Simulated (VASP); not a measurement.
# Cr2W: relaxation of cell and atoms with PBE

Cr2W:

```
CELL_PARAMETERS angstrom
4.39850 0.00000 0.00000
-2.19925 3.80921 0.00000
0.00000 0.00000 2.43302
ATOMIC_POSITIONS crystal
Cr 0.33333 0.66667 0.50000
Cr 0.66667 0.33333 0.50000
W 0.00000 0.00000 0.00000
```

* Program: VASP 6.6.1
* Task: relaxation of cell and atoms
* Functional: PBE
* Potentials or basis: VASP PAW PBE potentials, release 64 (Cr_pv, W_sv)
* Cutoff: 600 eV
* k mesh: 12 × 12 × 18
* Occupations: gaussian, width 0.1 eV
* Spin: no spin polarisation
* Dipole correction: no
* Further INCAR settings: ALGO = Fast; EDIFF = 1e-06; IBRION = 2; EDIFFG = -0.01; NSW = 100; ISIF = 3

| Property | Result |
| --- | --- |
| Relaxed volume | 13.57 Å³/atom |
| Relaxed cell | a = 4.368 Å, b = 4.368 Å, c = 2.464 Å, α = 90.00°, β = 90.00°, γ = 120.00° |
| Space group after relaxing (to 0.1 Å) | P6/mmm (No. 191) |
| Energy gained by relaxing | 4.2 meV/atom |
| Ionic steps | 5 |
| Pressure after relaxing | 0.0 GPa |
| Band gap on the k mesh | zero (bands 19 and 20 overlap by 0.77 eV) |

Stress tensor (GPa, compression positive):
```
 0.02  0.00  0.00
 0.00  0.02  0.00
 0.00  0.00 -0.10
```

Step by step:
| step | energy change (eV) | largest force (eV/Å) | pressure (GPa) | volume (Å³) |
| --- | --- | --- | --- | --- |
| 1 | 0.0000 | 0.0000 | 0.46 | 40.76 |
| 2 | -0.0062 | 0.0000 | -1.97 | 40.98 |
| 3 | -0.0119 | 0.0000 | -0.97 | 40.89 |
| 4 | -0.0111 | 0.0000 | 1.64 | 40.46 |
| 5 | -0.0125 | 0.0000 | -0.02 | 40.72 |

Final structure:
```
Cr W
1.0
     4.36819    0.00000    0.00000
    -2.18410    3.78297    0.00000
     0.00000    0.00000    2.46414
Cr W
2 1
Direct
  0.33333 0.66667 0.50000
  0.66667 0.33333 0.50000
  0.00000 0.00000 0.00000
```

Levels at points of the mesh, in eV from the Fermi level:
| k point | band 17 | band 18 | band 19 | band 20 | band 21 | band 22 |
| --- | --- | --- | --- | --- | --- | --- |
| (0.00, 0.00, 0.00) | -1.64 | -1.57 | -0.16 | -0.16 | 0.89 | 0.89 |
| (0.50, 0.00, 0.00) | -1.71 | -1.52 | 0.45 | 0.60 | 1.02 | 1.40 |
| (0.00, 0.00, 0.50) | -0.51 | -0.51 | -0.04 | -0.04 | 2.47 | 2.47 |
| (0.50, 0.00, 0.50) | -1.21 | -0.22 | 0.07 | 0.61 | 0.92 | 1.23 |

Run time: 22 min on 1 thread of Oxide Virtual Turin-like Processor, with other jobs on the host, peak memory 0.31 GiB.

Caveat: spin-orbit coupling is left out, which moves the levels of the heavy elements; the run has no spin polarisation. Spin polarisation is off, so any magnetic state and its effect on volume and gap are missing.
